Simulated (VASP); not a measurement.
Crystal: K3Ba.

```
Ba K
1.0
     7.16000    0.00000    0.00000
     0.00000    7.16000    0.00000
     0.00000    0.00000    7.16000
Ba K
1 3
Direct
  0.00000 0.00000 0.00000
  0.50000 0.00000 0.00000
  0.00000 0.00000 0.50000
  0.00000 0.50000 0.00000
```

* Program: VASP 6.6.1
* Task: relaxation of cell and atoms
* Functional: PBEsol
* Potentials or basis: VASP PAW PBE potentials, release 64 (Ba_sv, K_sv)
* Cutoff: 500 eV
* k mesh: 3 × 3 × 3
* Occupations: fermi-dirac, width 0.05 eV
* Spin: no spin polarisation

At the start: pressure 1.4 GPa; volume 91.77 Å³/atom.

Problem. How do energy, volume and symmetry change on relaxing?

Solution. Over 5 steps the energy falls by 217.9 meV/atom and the volume is 157.96 Å³/atom (+72.1 %); space group Pm-3m (No. 221, to 0.1 Å) before and after.

Step by step:
```tsv
step	energy change (eV)	largest force (eV/Å)	pressure (GPa)	volume (Å³)
1	0.0000	0.0000	1.42	367.06
2	-0.3369	0.0000	0.99	412.09
3	-0.8408	0.0000	0.17	568.96
4	-0.8708	0.0000	0.02	622.60
5	-0.8714	0.0000	0.00	631.83
```

Final structure:
```
Ba K
1.0
     8.58092    0.00000    0.00000
     0.00000    8.58092    0.00000
     0.00000    0.00000    8.58092
Ba K
1 3
Direct
  0.00000 0.00000 0.00000
  0.50000 0.00000 0.00000
  0.00000 0.00000 0.50000
  0.00000 0.50000 0.00000
```

Caveat: the volume moved by over 15 % at a fixed basis, so the end points are rough; the PAW data sets were made with another functional, which shifts forces and pressure a little.

Timing: the PBEsol cell relaxation behind this (4 atoms in its input) took 4.6 min on one MPI rank of Intel Xeon 8481C. The command was `mpirun -np 1 vasp_std > vasp.out`. The host was shared, so the time is rough.
